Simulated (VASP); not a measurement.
# Ga2O3 (R-3c) in VASP: notebook, part 2 of 2

VASP 6.6.1.

## (4) Single point, PBE (strain +0.025 along x and y, -0.050 along z)

The input, INCAR:

```
PREC     = Accurate       # precision mode
ENCUT    = 520            # plane-wave cutoff, eV
EDIFF    = 1E-7           # SCF threshold, eV
ISMEAR   = 0              # smearing method
SIGMA    = 0.05           # smearing width, eV
LREAL    = False          # projectors in reciprocal space
LASPH    = True           # aspherical terms in the spheres
NELM     = 100            # most SCF steps
ALGO     = Normal         # electronic algorithm
ISIF     = 2              # what is computed and relaxed
LWAVE    = False          # write WAVECAR
LCHARG   = False          # write CHGCAR
GGA      = PE             # functional
NBANDS   = 55             # bands
```

The input, KPOINTS:

```
Automatic mesh
0
Gamma
  6 6 6
```

The input, POSCAR:

```
Ga2O3
1.0
    2.5919426699      1.4964587982      4.3139834531
   -2.5919426699      1.4964587982      4.3139834531
    0.0000000000     -2.9929175964      4.3139834531
Ga O
4 6
Direct
    0.3558687539      0.3558687539      0.3558687539
    0.1441312461      0.1441312461      0.1441312461
    0.6441312461      0.6441312461      0.6441312461
    0.8558687539      0.8558687539      0.8558687539
    0.5531733332      0.9468266668      0.2500000000
    0.2500000000      0.5531733332      0.9468266668
    0.9468266668      0.2500000000      0.5531733332
    0.4468266668      0.0531733332      0.7500000000
    0.7500000000      0.4468266668      0.0531733332
    0.0531733332      0.7500000000      0.4468266668
```

Potentials or basis: VASP PAW PBE potentials, release 64 (Ga_d, O).

The run is started by

```
$ cat potpaw_PBE.64/Ga_d/POTCAR potpaw_PBE.64/O/POTCAR > POTCAR
$ mpirun -np 1 vasp_std > vasp.out
```

OUTCAR:

```text
PREC = Accurate
   ENCUT = 520
   EDIFF = 1E-7
   ISMEAR = 0
   LREAL = False
   LASPH = True
   NELM = 100
   ISIF = 2
   GGA = PE

 ion  position               nearest neighbor table
   1  0.356  0.356  0.356-  10 1.97   8 1.97   9 1.97   5 2.09   7 2.09   6 2.09   2 2.74
   2  0.144  0.144  0.144-   9 1.97   8 1.97  10 1.97   5 2.09   7 2.09   6 2.09   1 2.74
   3  0.644  0.644  0.644-   7 1.97   5 1.97   6 1.97   8 2.09   9 2.09  10 2.09   4 2.74
   4  0.856  0.856  0.856-   6 1.97   5 1.97   7 1.97   8 2.09   9 2.09  10 2.09   3 2.74
   5  0.553  0.947  0.250-   3 1.97   4 1.97   1 2.09   2 2.09
   6  0.250  0.553  0.947-   4 1.97   3 1.97   1 2.09   2 2.09
   7  0.947  0.250  0.553-   3 1.97   4 1.97   1 2.09   2 2.09
   8  0.447  0.053  0.750-   1 1.97   2 1.97   3 2.09   4 2.09
   9  0.750  0.447  0.053-   2 1.97   1 1.97   3 2.09   4 2.09
  10  0.053  0.750  0.447-   1 1.97   2 1.97   3 2.09   4 2.09

  LATTYP: Found a trigonal (rhomboedric) cell.
 ALAT       =     5.2505246378
 COS(alpha) =     0.5126113887

  Lattice vectors:

 A1 = (   2.5919426699,   1.4964587982,   4.3139834531)
 A2 = (  -2.5919426699,   1.4964587982,   4.3139834531)
 A3 = (   0.0000000000,  -2.9929175964,   4.3139834531)

Analysis of symmetry for initial positions (statically):
=====================================================================
 Subroutine PRICEL returns:
 Original cell was already a primitive cell.

 Routine SETGRP: Setting up the symmetry group for a
 trigonal (rhombohedral) supercell.

 Subroutine GETGRP returns: Found 12 space group operations
 (whereof  6 operations were pure point group operations)
 out of a pool of 12 trial point group operations.

The static configuration has the point symmetry S_6 .
 The point group associated with its full space group is D_3d.

Analysis of symmetry for dynamics (positions and initial velocities):
=====================================================================
 Subroutine PRICEL returns:
 Original cell was already a primitive cell.

 Routine SETGRP: Setting up the symmetry group for a
 trigonal (rhombohedral) supercell.

 Subroutine GETGRP returns: Found 12 space group operations
 (whereof  6 operations were pure point group operations)
 out of a pool of 12 trial point group operations.

The dynamic configuration has the point symmetry S_6 .
 The point group associated with its full space group is D_3d.

 Subroutine INISYM returns: Found 12 space group operations
 (whereof  6 operations are pure point group operations),
 and found     1 'primitive' translations

----------------------------------------------------------------------------------------

                                     Primitive cell

  volume of cell :     100.3968

  direct lattice vectors                    reciprocal lattice vectors
     2.591942670  1.496458798  4.313983453     0.192905501  0.111374043  0.077268107
    -2.591942670  1.496458798  4.313983453    -0.192905501  0.111374043  0.077268107
     0.000000000 -2.992917596  4.313983453     0.000000000 -0.222748086  0.077268107

  length of vectors
     5.250524638  5.250524638  5.250524638     0.235769104  0.235769104  0.235769104
[... 76 lines left out ...]
  0.500000  0.500000  0.166667      6.000000
 -0.333333  0.500000  0.166667     12.000000
 [... further k-points ...]
   k-points           NKPTS =     32   k-points in BZ     NKDIM =     32   number of bands    NBANDS=     55
   number of dos      NEDOS =    301   number of ions     NIONS =     10
   total plane-waves  NPLWV =  64000
   dimension x,y,z NGX =    40 NGY =   40 NGZ =   40
   dimension x,y,z NGXF=    80 NGYF=   80 NGZF=   80
   ions per type =               4   6
   NGX,Y,Z   is equivalent  to a cutoff of  12.67, 12.67, 12.67 a.u.
   NGXF,Y,Z  is equivalent  to a cutoff of  25.33, 25.33, 25.33 a.u.
 SYSTEM =  unknown system
   PREC   = accura    normal or accurate (medium, high low for compatibility)
   ISTART =      0    job   : 0-new  1-cont  2-samecut
   ICHARG =      2    charge: 1-file 2-atom 10-const
   ISPIN  =      1    spin polarized calculation?
   LNONCOLLINEAR =      F non collinear calculations
   LSORBIT =      F    spin-orbit coupling
   LASPH  =      T    aspherical Exc in radial PAW
   ENCUT  =  520.0 eV  38.22 Ry    6.18 a.u.   9.76  9.76  9.76*2*pi/ulx,y,z
   NELM   =    100;   NELMIN=  2; NELMDL= -5     # of ELM steps
   EDIFF  = 0.1E-06   stopping-criterion for ELM
   LREAL  =      F    real-space projection
   EDIFFG = 0.1E-05   stopping-criterion for IOM
   NSW    =      0    number of steps for IOM
   IBRION =     -1    ionic relax: 0-MD 1-quasi-New 2-CG
   NFREE  =      0    steps in history (QN), initial steepest desc. (CG)
   ISIF   =      2    stress and relaxation
   ISYM   =      2    0-nonsym 1-usesym 2-fastsym
   POTIM  = 0.5000    time-step for ionic-motion
   TEBEG  =    0.0;   TEEND  =   0.0 temperature during run
   PSTRESS=    0.0 pullay stress
   NELECT =      88.0000    total number of electrons
   NUPDOWN=      -1.0000    fix difference up-down
   EMIN   =  10.00;   EMAX   =-10.00  energy-range for DOS
   EFERMI =   0.00;   METHOD = LEGACY
   ISMEAR =     0;   SIGMA  =   0.05  broadening in eV -4-tet -1-fermi 0-gaus
   EFERMI_NEDOS =   21; number of points for ismear=-14 and -15
   IALGO  =     38    algorithm
   IMIX   =      4    mixing-type and parameters
     AMIX     =   0.40;   BMIX     =  1.00
     AMIX_MAG =   1.60;   BMIX_MAG =  1.00
  volume/ion in A,a.u.               =      10.04        67.75
  Fermi-wavevector in a.u.,A,eV,Ry     =   1.566736  2.960701 33.397690  2.454661
  Thomas-Fermi vector in A             =   2.669020
   LORBIT       =      0    0 simple, 1 ext, 2 COOP (PROOUT), +10 PAW based schemes
   GGA     = PE    functional components
   LHFCALC =     F    Hartree Fock is set to
   AEXX    =    0.0000 exact exchange contribution
   IVDW    =     0    specifies the selected vdW correction
   LEPSILON=     F    determine dielectric tensor
   LRPA    =     F    only Hartree local field effects (RPA)
 non-spin polarized calculation
 Gauss-broadening in eV      SIGMA  =   0.05
  energy-cutoff  :      520.00
  volume of cell :      100.40
 maximum number of plane-waves:      2722
   NGX = 19   NGY = 19   NGZ = 19

 number of electron      87.9999990 magnetization

 Free energy of the ion-electron system (eV)
  ---------------------------------------------------
  ext. energy  EPLUGINS =         0.00000000
  ---------------------------------------------------
  free energy    TOTEN  =       -59.09320461 eV

  energy without entropy =      -59.09320461  energy(sigma->0) =      -59.09320461

 E-fermi :   4.4730     XC(G=0): -11.9884

 val. band max:        4.2550211412   @ k =  -0.1667   0.1667   0.0000
 cond. band min:       6.4053945145   @ k =   0.0000   0.0000   0.0000
 fundamental gap:      2.1503733733
 Fermi energy:         4.4729994082

 k-point     1 :       0.0000    0.0000    0.0000
  band No.  band energies     occupation
      1     -14.5309      2.00000
      2     -12.6598      2.00000
      3     -12.6598      2.00000
      4     -12.6558      2.00000
      5     -12.6558      2.00000
      6     -12.4018      2.00000
[... 1381 lines left out ...]
     54      15.8014      0.00000
     55      16.0613      0.00000

 [... further k-points ...]

------------------------ aborting loop because EDIFF is reached ----------------------------------------

  FORCE on cell =-STRESS in cart. coord.  units (eV):
  Direction    XX          YY          ZZ          XY          YZ          ZX
  --------------------------------------------------------------------------------------
  -------------------------------------------------------------------------------------
  Total       -3.7290175     -3.7290175      8.0301443      0.0000000     -0.0000000      0.0000000
  in kB      -59.5093388    -59.5093388    128.1486542      0.0000000     -0.0000000      0.0000000
  external PRESSURE =       3.0433256 kB  Pullay stress =       0.0000000 kB

 VOLUME and BASIS-vectors are now :
 -----------------------------------------------------------------------------
  energy-cutoff  :      520.00
  volume of cell :      100.40
      direct lattice vectors                 reciprocal lattice vectors
     2.591942670  1.496458798  4.313983453     0.192905501  0.111374043  0.077268107
    -2.591942670  1.496458798  4.313983453    -0.192905501  0.111374043  0.077268107
     0.000000000 -2.992917596  4.313983453     0.000000000 -0.222748086  0.077268107

 POSITION                                       TOTAL-FORCE (eV/Angst)
 -----------------------------------------------------------------------------------
      0.00000      0.00000      4.60564        -0.000000      0.000000      0.468381
      0.00000      0.00000      1.86534        -0.000000      0.000000     -0.468381
      0.00000      0.00000      8.33631        -0.000000      0.000000     -0.468381
      0.00000      0.00000     11.07661        -0.000000      0.000000      0.468381
     -1.02033      1.49646      7.54947         0.025304      0.000000     -0.000000
     -0.78581     -1.63186      7.54947        -0.012652      0.021914      0.000000
      1.80613      0.13540      7.54947        -0.012652     -0.021914      0.000000
      1.02033     -1.49646      5.39248        -0.025304      0.000000     -0.000000
      0.78581      1.63186      5.39248         0.012652     -0.021914      0.000000
     -1.80613     -0.13540      5.39248         0.012652      0.021914      0.000000
 -----------------------------------------------------------------------------------
    total drift:                               -0.000000      0.000000     -0.000000

  FREE ENERGIE OF THE ION-ELECTRON SYSTEM (eV)
  ---------------------------------------------------
  free  energy   TOTEN  =       -59.0932046057 eV

  energy  without entropy=      -59.0932046057  energy(sigma->0) =      -59.09320461
```

Run time: 3.5 min. Hardware: 1 thread of Intel Xeon Platinum 8259CL at 2.50GHz (Skylake/Cascade Lake), shared host; peak memory 0.31 GiB.

What came out:

```yaml
Free_energy: -59.0932 eV
Pressure: 0.3 GPa
Largest_force: 0.468 eV/Å
Band_gap_on_the_k_mesh: 2.15 eV (least direct gap 2.25 eV)
```

Forces in eV/Å, atoms in the order of the input:
```
Ga   0.000  0.000  0.468
Ga   0.000  0.000 -0.468
Ga   0.000  0.000 -0.468
Ga   0.000  0.000  0.468
O    0.025  0.000  0.000
O   -0.013  0.022  0.000
O   -0.013 -0.022  0.000
O   -0.025  0.000  0.000
O    0.013 -0.022  0.000
O    0.013  0.022  0.000
```

Levels at points of the mesh, in eV from the valence-band top:
```tsv
k point	band 40	band 41	band 42	band 43	band 44	band 45	band 46	band 47	band 48	band 49
(0.00, 0.00, 0.00)	-0.43	-0.43	-0.36	-0.36	-0.10	2.15	6.13	6.35	7.78	9.35
(0.50, 0.00, 0.00)	-1.29	-0.87	-0.87	-0.15	-0.15	5.87	5.87	6.11	6.11	9.15
(0.50, 0.50, 0.00)	-1.19	-1.00	-0.63	-0.24	-0.17	5.95	6.13	6.75	7.03	8.37
(0.50, 0.50, 0.50)	-1.44	-0.57	-0.57	-0.57	-0.57	5.25	5.25	7.44	7.44	8.66
```

Caveat: the cell differs from its parent crystal (strain +0.025 along x and y, -0.050 along z); the stress differs along the axes, from -6 to 13 GPa. A k mesh can miss the band edges.

## (5) Single point, PBE (strain +0.000 along x and y, +0.025 along z)

The input, INCAR:

```
PREC = Accurate ; ENCUT = 520
EDIFF = 1E-6 ; ISMEAR = 0
SIGMA = 0.05 ; LREAL = False
LASPH = True ; NELM = 100
ALGO = Normal ; ISIF = 2
LWAVE = False ; LCHARG = False
GGA = PE ; NBANDS = 55
```

The input, KPOINTS:

```
regular mesh
0
Gamma
  6 6 6
```

POSCAR: that of step 4 with these lines changed.

```diff
@@ -2,5 +2,5 @@
 1.0
-    2.5919426699      1.4964587982      4.3139834531
-   -2.5919426699      1.4964587982      4.3139834531
-    0.0000000000     -2.9929175964      4.3139834531
+    2.5287245560      1.4599598031      4.6545610942
+   -2.5287245560      1.4599598031      4.6545610942
+    0.0000000000     -2.9199196063      4.6545610941
 Ga O
```

The run is started by

```
$ cat potpaw_PBE.64/Ga_d/POTCAR potpaw_PBE.64/O/POTCAR > POTCAR
$ mpirun -np 1 vasp_std > vasp.out
```

Wall time 3.7 min (1 thread of Intel Xeon Platinum 8259CL at 2.50GHz (Skylake/Cascade Lake), shared host); peak memory 0.32 GiB.

The run converged. Its results:

```yaml
Free_energy: -59.3451 eV
Pressure: -3.3 GPa
Largest_force: 0.102 eV/Å
Band_gap_on_the_k_mesh: 2.14 eV (least direct gap 2.33 eV)
```

Forces on the atoms (eV/Å):
```
Ga   0.000  0.000 -0.102
Ga   0.000  0.000  0.102
Ga   0.000  0.000  0.102
Ga   0.000  0.000 -0.102
O   -0.003  0.000  0.000
O    0.001 -0.002  0.000
O    0.001  0.002  0.000
O    0.003  0.000  0.000
O   -0.001  0.002  0.000
O   -0.001 -0.002  0.000
```

Stress tensor (GPa, compression positive):
```
-1.40  0.00  0.00
 0.00 -1.40  0.00
 0.00  0.00 -7.20
```

Levels at points of the mesh, in eV from the valence-band top:
| k point | band 40 | band 41 | band 42 | band 43 | band 44 | band 45 | band 46 | band 47 | band 48 | band 49 |
| --- | --- | --- | --- | --- | --- | --- | --- | --- | --- | --- |
| (0.00, 0.00, 0.00) | -0.41 | -0.25 | -0.25 | -0.19 | -0.19 | 2.14 | 6.01 | 6.49 | 8.40 | 9.43 |
| (0.50, 0.00, 0.00) | -1.13 | -0.92 | -0.92 | -0.18 | -0.18 | 5.71 | 5.71 | 6.18 | 6.18 | 9.53 |
| (0.50, 0.50, 0.00) | -0.91 | -0.78 | -0.75 | -0.30 | -0.17 | 5.84 | 6.08 | 7.01 | 7.08 | 8.27 |
| (0.50, 0.50, 0.50) | -1.41 | -0.23 | -0.23 | -0.23 | -0.23 | 5.25 | 5.25 | 7.18 | 7.18 | 9.16 |

Caveat: the cell differs from its parent crystal (strain +0.000 along x and y, +0.025 along z); the stress differs along the axes, from -7 to -1 GPa. A k mesh can miss the band edges.

## (6) The runs side by side

```csv
cell,gap on the mesh (eV),pressure (GPa),largest force (eV/Å)
"a = 5.304 Å, angles 57.0°, 10 atoms",2.61,5.9,0.17
"a = 5.553 Å, angles 52.7°, 10 atoms",2.29,2.8,0.33
"a = 5.251 Å, angles 59.2°, 10 atoms",2.15,0.3,0.47
"a = 5.495 Å, angles 54.8°, 10 atoms",2.14,-3.3,0.10
```

Alike in all rows: task single point; level PBE; potentials or basis VASP PAW PBE potentials, release 64 (Ga_d, O); no spin polarisation; k mesh 6 × 6 × 6; cutoff (eV) 520; smearing gaussian 0.05 eV.

Caveats: the stress differs along the axes, from 4 to 10 GPa (at least some runs); the stress differs along the axes, from -11 to 9 GPa (at least some runs); the stress differs along the axes, from -6 to 13 GPa (at least some runs); the stress differs along the axes, from -7 to -1 GPa (at least some runs).

Absolute energies hang on the potentials; compare differences alone.
